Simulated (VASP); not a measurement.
# BiB (Fm-3m) in VASP: single point with LDA

Aim: the single point of BiB with LDA.

Program: VASP 6.6.1. These are calculated values, not measurements. Logs are shortened: lines on timing, memory, paths and dates and some standing lists are left out, and cuts for length are marked.

### 1 The cell of the first run

Symmetry: Fm-3m, No. 225, cubic system. The conventional cell has a = 5.254 Å, b = 5.254 Å, c = 5.254 Å, α = 90.00°, β = 90.00°, γ = 90.00°. B (site symmetry m-3m) has 6 Bi at 2.63 Å within 3.5 Å. Within 3.5 Å of Bi (site symmetry m-3m) lie 6 B at 2.63 Å.

### 2 Single point, LDA

INCAR

```
SYSTEM = BiB
PREC     = Accurate       ! precision mode
ENCUT    = 500            ! plane-wave cutoff, eV
EDIFF    = 1E-6           ! SCF threshold, eV
ISMEAR   = -1             ! smearing method
SIGMA    = 0.02           ! smearing width, eV
LREAL    = .FALSE.        ! projectors in reciprocal space
LASPH    = .TRUE.         ! aspherical terms in the spheres
NELM     = 120            ! most SCF steps
ALGO     = Normal         ! electronic algorithm
ISIF     = 2              ! what is computed and relaxed
LWAVE    = .FALSE.        ! write WAVECAR
LCHARG   = .FALSE.        ! write CHGCAR
GGA      = CA             ! functional
NBANDS   = 16             ! bands
GGA_COMPAT= .FALSE.
```

KPOINTS

```
Automatic mesh
0
G
  4 4 4
  0 0 0
```

POSCAR

```
BiB
1.0
    0.0000000000      2.6268329274      2.6268329274
    2.6268329274      0.0000000000      2.6268329274
    2.6268329274      2.6268329274      0.0000000000
B Bi
1 1
Direct
    0.0000000000      0.0000000000      0.0000000000
    0.5000000000      0.5000000000      0.5000000000
```

Potentials or basis: VASP PAW LDA potentials, release 64 (B, Bi_d).

Run with:

```sh
> cat potpaw_LDA.64/B/POTCAR potpaw_LDA.64/Bi_d/POTCAR > POTCAR
> mpirun -np 1 vasp_std > vasp.out
```

OUTCAR:

```text
SYSTEM = BiB
   PREC = Accurate
   ENCUT = 500
   EDIFF = 1E-6
   ISMEAR = -1
   LREAL = .FALSE.
   LASPH = .TRUE.
   NELM = 120
   ISIF = 2
   GGA = CA

 ion  position               nearest neighbor table
   1  0.000  0.000  0.000-   2 2.63   2 2.63   2 2.63   2 2.63   2 2.63   2 2.63
   2  0.500  0.500  0.500-   1 2.63   1 2.63   1 2.63   1 2.63   1 2.63   1 2.63

  LATTYP: Found a face centered cubic cell.
 ALAT       =     5.2536658548

  Lattice vectors:

 A1 = (   0.0000000000,   2.6268329274,   2.6268329274)
 A2 = (   2.6268329274,   0.0000000000,   2.6268329274)
 A3 = (   2.6268329274,   2.6268329274,   0.0000000000)

Analysis of symmetry for initial positions (statically):
=====================================================================
 Subroutine PRICEL returns:
 Original cell was already a primitive cell.

 Routine SETGRP: Setting up the symmetry group for a
 face centered cubic supercell.

 Subroutine GETGRP returns: Found 48 space group operations
 (whereof 48 operations were pure point group operations)
 out of a pool of 48 trial point group operations.

The static configuration has the point symmetry O_h .

Analysis of symmetry for dynamics (positions and initial velocities):
=====================================================================
 Subroutine PRICEL returns:
 Original cell was already a primitive cell.

 Routine SETGRP: Setting up the symmetry group for a
 face centered cubic supercell.

 Subroutine GETGRP returns: Found 48 space group operations
 (whereof 48 operations were pure point group operations)
 out of a pool of 48 trial point group operations.

The dynamic configuration has the point symmetry O_h .

 Subroutine INISYM returns: Found 48 space group operations
 (whereof 48 operations are pure point group operations),
 and found     1 'primitive' translations

----------------------------------------------------------------------------------------

                                     Primitive cell

  volume of cell :      36.2516

  direct lattice vectors                    reciprocal lattice vectors
     0.000000000  2.626832927  2.626832927    -0.190343282  0.190343282  0.190343282
     2.626832927  0.000000000  2.626832927     0.190343282 -0.190343282  0.190343282
     2.626832927  2.626832927  0.000000000     0.190343282  0.190343282 -0.190343282

  length of vectors
     3.714902752  3.714902752  3.714902752     0.329684235  0.329684235  0.329684235

  position of ions in fractional coordinates (direct lattice)
     0.000000000  0.000000000  0.000000000
     0.500000000  0.500000000  0.500000000

  ion indices of the primitive-cell ions
   primitive index   ion index
                 1           1
                 2           2

----------------------------------------------------------------------------------------

 KPOINTS: Automatic mesh

Automatic generation of k-mesh.
 Grid dimensions read from file:
 generate k-points for:    4    4    4

 Generating k-lattice:

  Cartesian coordinates                     Fractional coordinates (reciprocal lattice)
    -0.047585820  0.047585820  0.047585820     0.250000000  0.000000000  0.000000000
     0.047585820 -0.047585820  0.047585820     0.000000000  0.250000000  0.000000000
     0.047585820  0.047585820 -0.047585820     0.000000000  0.000000000  0.250000000

  Length of vectors
     0.082421059  0.082421059  0.082421059

  Shift w.r.t. Gamma in fractional coordinates (k-lattice)
     0.000000000  0.000000000  0.000000000

 Subroutine IBZKPT returns following result:
 ===========================================

 Found      8 irreducible k-points:

 Following reciprocal coordinates:
            Coordinates               Weight
  0.000000  0.000000  0.000000      1.000000
  0.250000  0.000000  0.000000      8.000000
  0.500000  0.000000  0.000000      4.000000
  0.250000  0.250000  0.000000      6.000000
  0.500000  0.250000  0.000000     24.000000
 -0.250000  0.250000  0.000000     12.000000
  0.500000  0.500000  0.000000      3.000000
 -0.250000  0.500000  0.250000      6.000000
   k-points           NKPTS =      8   k-points in BZ     NKDIM =      8   number of bands    NBANDS=     16
   number of dos      NEDOS =    301   number of ions     NIONS =      2
   total plane-waves  NPLWV =  21952
   dimension x,y,z NGX =    28 NGY =   28 NGZ =   28
   dimension x,y,z NGXF=    56 NGYF=   56 NGZF=   56
   ions per type =               1   1
   NGX,Y,Z   is equivalent  to a cutoff of  12.53, 12.53, 12.53 a.u.
   NGXF,Y,Z  is equivalent  to a cutoff of  25.06, 25.06, 25.06 a.u.
 SYSTEM =  BiB
   PREC   = accura    normal or accurate (medium, high low for compatibility)
   ISTART =      0    job   : 0-new  1-cont  2-samecut
   ICHARG =      2    charge: 1-file 2-atom 10-const
   ISPIN  =      1    spin polarized calculation?
   LNONCOLLINEAR =      F non collinear calculations
   LSORBIT =      F    spin-orbit coupling
   LASPH  =      T    aspherical Exc in radial PAW
   ENCUT  =  500.0 eV  36.75 Ry    6.06 a.u.   6.77  6.77  6.77*2*pi/ulx,y,z
   NELM   =    120;   NELMIN=  2; NELMDL= -5     # of ELM steps
   EDIFF  = 0.1E-05   stopping-criterion for ELM
   LREAL  =      F    real-space projection
   EDIFFG = 0.1E-04   stopping-criterion for IOM
   NSW    =      0    number of steps for IOM
   IBRION =     -1    ionic relax: 0-MD 1-quasi-New 2-CG
   NFREE  =      0    steps in history (QN), initial steepest desc. (CG)
   ISIF   =      2    stress and relaxation
   ISYM   =      2    0-nonsym 1-usesym 2-fastsym
   POTIM  = 0.5000    time-step for ionic-motion
   TEBEG  =    0.0;   TEEND  =   0.0 temperature during run
   PSTRESS=    0.0 pullay stress
   NELECT =      18.0000    total number of electrons
   NUPDOWN=      -1.0000    fix difference up-down
   EMIN   =  10.00;   EMAX   =-10.00  energy-range for DOS
   EFERMI =   0.00;   METHOD = LEGACY
   ISMEAR =    -1;   SIGMA  =   0.02  broadening in eV -4-tet -1-fermi 0-gaus
   EFERMI_NEDOS =   21; number of points for ismear=-14 and -15
   IALGO  =     38    algorithm
   IMIX   =      4    mixing-type and parameters
     AMIX     =   0.40;   BMIX     =  1.00
     AMIX_MAG =   1.60;   BMIX_MAG =  1.00
  volume/ion in A,a.u.               =      18.13       122.32
  Fermi-wavevector in a.u.,A,eV,Ry     =   1.296353  2.449752 22.865007  1.680531
  Thomas-Fermi vector in A             =   2.427815
   LORBIT       =      0    0 simple, 1 ext, 2 COOP (PROOUT), +10 PAW based schemes
   GGA     = CA    functional components
   LHFCALC =     F    Hartree Fock is set to
   AEXX    =    0.0000 exact exchange contribution
   IVDW    =     0    specifies the selected vdW correction
   LEPSILON=     F    determine dielectric tensor
   LRPA    =     F    only Hartree local field effects (RPA)
 non-spin polarized calculation
  energy-cutoff  :      500.00
  volume of cell :       36.25
 maximum number of plane-waves:       941
   NGX = 13   NGY = 13   NGZ = 13

 number of electron      18.0000003 magnetization

 Free energy of the ion-electron system (eV)
  ---------------------------------------------------
  ext. energy  EPLUGINS =         0.00000000
  ---------------------------------------------------
  free energy    TOTEN  =        -9.50422374 eV

  energy without entropy =       -9.49846418  energy(sigma->0) =       -9.50134396

 E-fermi :   8.2689     XC(G=0): -11.1767

 val. band max:        8.0380785984   @ k =   0.0000   0.0000   0.0000
 cond. band min:       8.3039792646   @ k =   0.2500   0.0000   0.0000
 fundamental gap:      0.2659006661
 Fermi energy:         8.2689204344

 k-point     1 :       0.0000    0.0000    0.0000
  band No.  band energies     occupation
      1     -14.6731      2.00000
      2     -14.6731      2.00000
      3     -14.6731      2.00000
      4     -14.6457      2.00000
      5     -14.6457      2.00000
      6      -6.0914      2.00000
[... 8 lines left out ...]
     15      16.5914      0.00000
     16      16.5914      0.00000

 k-point     2 :       0.2500    0.0000    0.0000
  band No.  band energies     occupation
      1     -14.6736      2.00000
      2     -14.6736      2.00000
      3     -14.6690      2.00000
      4     -14.6251      2.00000
      5     -14.6251      2.00000
      6      -5.1419      2.00000
[... 8 lines left out ...]
     15      18.2410      0.00000
     16      18.2410      0.00000

 k-point     3 :       0.5000    0.0000    0.0000
  band No.  band energies     occupation
      1     -14.6916      2.00000
      2     -14.6916      2.00000
      3     -14.6664      2.00000
      4     -14.5866      2.00000
      5     -14.5866      2.00000
      6      -3.3038      2.00000
[... 8 lines left out ...]
     15      21.6478      0.00000
     16      21.6482      0.00000

 k-point     4 :       0.2500    0.2500    0.0000
  band No.  band energies     occupation
      1     -14.6962      2.00000
      2     -14.6902      2.00000
      3     -14.6233      2.00000
      4     -14.6206      2.00000
      5     -14.6206      2.00000
      6      -4.8207      2.00000
[... 8 lines left out ...]
     15      20.9243      0.00000
     16      20.9243      0.00000

 k-point     5 :       0.5000    0.2500    0.0000
  band No.  band energies     occupation
      1     -14.7111      2.00000
      2     -14.6700      2.00000
      3     -14.6425      2.00000
      4     -14.6034      2.00000
      5     -14.5804      2.00000
      6      -3.0119      2.00000
[... 8 lines left out ...]
     15      21.1123      0.00000
     16      21.9047      0.00000

 k-point     6 :      -0.2500    0.2500    0.0000
  band No.  band energies     occupation
      1     -14.6897      2.00000
      2     -14.6609      2.00000
      3     -14.6479      2.00000
      4     -14.6172      2.00000
      5     -14.6070      2.00000
      6      -3.7027      2.00000
[... 8 lines left out ...]
     15      18.4794      0.00000
     16      20.5393      0.00000

 k-point     7 :       0.5000    0.5000    0.0000
  band No.  band energies     occupation
      1     -14.7385      2.00000
      2     -14.7194      2.00000
      3     -14.6009      2.00000
      4     -14.5658      2.00000
      5     -14.5658      2.00000
      6      -2.3529      2.00000
[... 8 lines left out ...]
     15      23.5047      0.00000
     16      25.0182      0.00000

 k-point     8 :      -0.2500    0.5000    0.2500
  band No.  band energies     occupation
      1     -14.7039      2.00000
      2     -14.6446      2.00000
      3     -14.6446      2.00000
      4     -14.6340      2.00000
      5     -14.5658      2.00000
      6      -2.1518      2.00000
[... 8 lines left out ...]
     15      18.4869      0.00000
     16      24.8196      0.00000

------------------------ aborting loop because EDIFF is reached ----------------------------------------

  FORCE on cell =-STRESS in cart. coord.  units (eV):
  Direction    XX          YY          ZZ          XY          YZ          ZX
  --------------------------------------------------------------------------------------
  -------------------------------------------------------------------------------------
  Total       -0.4789853     -0.4789853     -0.4789853      0.0000000      0.0000000     -0.0000000
  in kB      -21.1692453    -21.1692453    -21.1692453      0.0000000      0.0000000     -0.0000000
  external PRESSURE =     -21.1692453 kB  Pullay stress =       0.0000000 kB

 VOLUME and BASIS-vectors are now :
 -----------------------------------------------------------------------------
  energy-cutoff  :      500.00
  volume of cell :       36.25
      direct lattice vectors                 reciprocal lattice vectors
     0.000000000  2.626832927  2.626832927    -0.190343282  0.190343282  0.190343282
     2.626832927  0.000000000  2.626832927     0.190343282 -0.190343282  0.190343282
     2.626832927  2.626832927  0.000000000     0.190343282  0.190343282 -0.190343282

 POSITION                                       TOTAL-FORCE (eV/Angst)
 -----------------------------------------------------------------------------------
      0.00000      0.00000      0.00000        -0.000000      0.000000     -0.000000
      2.62683      2.62683      2.62683         0.000000     -0.000000      0.000000
 -----------------------------------------------------------------------------------
    total drift:                                0.000000      0.000000      0.000000

  FREE ENERGIE OF THE ION-ELECTRON SYSTEM (eV)
  ---------------------------------------------------
  free  energy   TOTEN  =        -9.5042237352 eV

  energy  without entropy=       -9.4984641828  energy(sigma->0) =       -9.50134396
```

Run time: 4 s. Hardware: 1 thread of Intel Xeon 8481C, shared host; peak memory 0.13 GiB.

Results:

- Free energy: -9.5042 eV
- Pressure: -2.1 GPa
- Band gap on the k mesh: zero (bands 9 and 10 overlap by 3.99 eV)

Caveat: the k points lie up to 0.52 Å⁻¹ apart, too coarse for converged energies and pressures of a metal; the structure was generated, so it needn't be the stable form of BiB; spin-orbit coupling is left out, which moves the levels of the heavy elements.

The gap in the log of VASP goes by the Fermi energy; the results here count the filled bands.